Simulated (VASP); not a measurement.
KZnF3: single point with PBE

KZnF3:

```
CELL_PARAMETERS angstrom
4.16843 0.00000 0.00000
0.00000 4.16843 0.00000
0.00000 0.00000 4.16843
ATOMIC_POSITIONS crystal
K 0.00000 0.00000 0.00000
Zn 0.50000 0.50000 0.50000
F 0.50000 0.50000 0.00000
F 0.00000 0.50000 0.50000
F 0.50000 0.00000 0.50000
```

- Program: VASP 6.6.1
- Task: single point
- Functional: PBE
- Potentials or basis: VASP PAW PBE potentials, release 64 (K_sv, Zn, F)
- Cutoff: 600 eV
- k mesh: 6 × 6 × 6
- Occupations: gaussian, width 0.01 eV
- Spin: no spin polarisation
- Dipole correction: no
- Further INCAR settings: ALGO = Normal; EDIFF = 1e-06; NBANDS = 29

```json
{
  "Pressure": "-1.8 GPa",
  "Band gap on the k mesh": "3.58 eV (least direct gap 4.96 eV)"
}
```

Levels at points of the mesh, in eV from the valence-band top:
```csv
k point,band 18,band 19,band 20,band 21,band 22,band 23,band 24,band 25
"(0.00, 0.00, 0.00)",-1.53,-1.38,-1.38,-1.38,3.58,9.03,9.03,9.19
"(0.50, 0.00, 0.00)",-1.51,-1.51,-1.34,-1.34,6.14,8.22,9.88,11.11
"(0.50, 0.50, 0.00)",-1.42,-1.42,-1.05,0.00,7.64,9.87,9.87,10.15
"(0.50, 0.50, 0.50)",-1.03,-1.03,0.00,0.00,8.52,8.52,8.52,9.53
```

Run time: 56 s on 1 thread of Intel Xeon 8481C, on a shared host, peak memory 0.23 GiB.

A k mesh can miss the band edges. As with any semilocal functional, this PBE gap is likely too small.
